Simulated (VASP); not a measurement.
## MoS2: single point with PBEsol+D4

Crystal: MoS2.

```
CELL_PARAMETERS angstrom
1.59653 0.92176 6.07723
-1.59653 0.92176 6.07723
0.00000 -1.84351 6.07723
ATOMIC_POSITIONS crystal
Mo 0.00000 0.00000 0.00000
S 0.24743 0.24743 0.24743
S 0.75257 0.75257 0.75257
```

```
Program                : VASP 6.6.1
Task                   : single point
Functional             : PBEsol
Dispersion             : D4
Potentials or basis    : VASP PAW PBE potentials, release 64 (Mo_sv, S)
Cutoff                 : 500 eV
k mesh                 : 6 × 6 × 6
Occupations            : fermi-dirac, width 0.02 eV
Spin                   : no spin polarisation
Dipole correction      : no
Further INCAR settings : ALGO = Normal; EDIFF = 1e-06; NBANDS = 20
```

```
Pressure                   : -4.9 GPa
Largest force              : 0.082 eV/Å
Band gap on the k mesh     : zero (bands 13 and 14 overlap by 0.63 eV)
Dispersion energy per atom : -0.245 eV
```

Forces in eV/Å, atoms in the order of the input:
```
Mo   0.000  0.000  0.000
S    0.000  0.000  0.082
S    0.000  0.000 -0.082
```

Stress tensor (GPa, compression positive):
```
-5.76  0.00  0.00
 0.00 -5.76  0.00
 0.00  0.00 -3.25
```

Levels at points of the mesh, in eV from the Fermi level:
| k point | band 10 | band 11 | band 12 | band 13 | band 14 | band 15 | band 16 | band 17 |
| --- | --- | --- | --- | --- | --- | --- | --- | --- |
| (0.00, 0.00, 0.00) | -1.40 | -1.11 | -0.76 | -0.76 | 0.02 | 0.02 | 3.37 | 3.37 |
| (0.50, 0.00, 0.00) | -3.95 | -2.61 | -1.72 | -1.30 | 1.24 | 2.10 | 3.36 | 4.11 |
| (0.50, 0.50, 0.00) | -3.86 | -2.63 | -2.09 | -1.58 | 1.24 | 1.85 | 3.89 | 4.82 |
| (0.50, 0.50, 0.50) | -3.74 | -0.75 | -0.75 | -0.12 | -0.12 | 0.10 | 3.52 | 3.52 |

Wall time 63 s on 1 thread of Intel Xeon 8481C, on a shared host, peak memory 0.31 GiB.

Caveat: the k points lie up to 0.38 Å⁻¹ apart, too coarse for converged energies and pressures of a metal; the PAW data sets were made with another functional, which shifts forces and pressure a little.
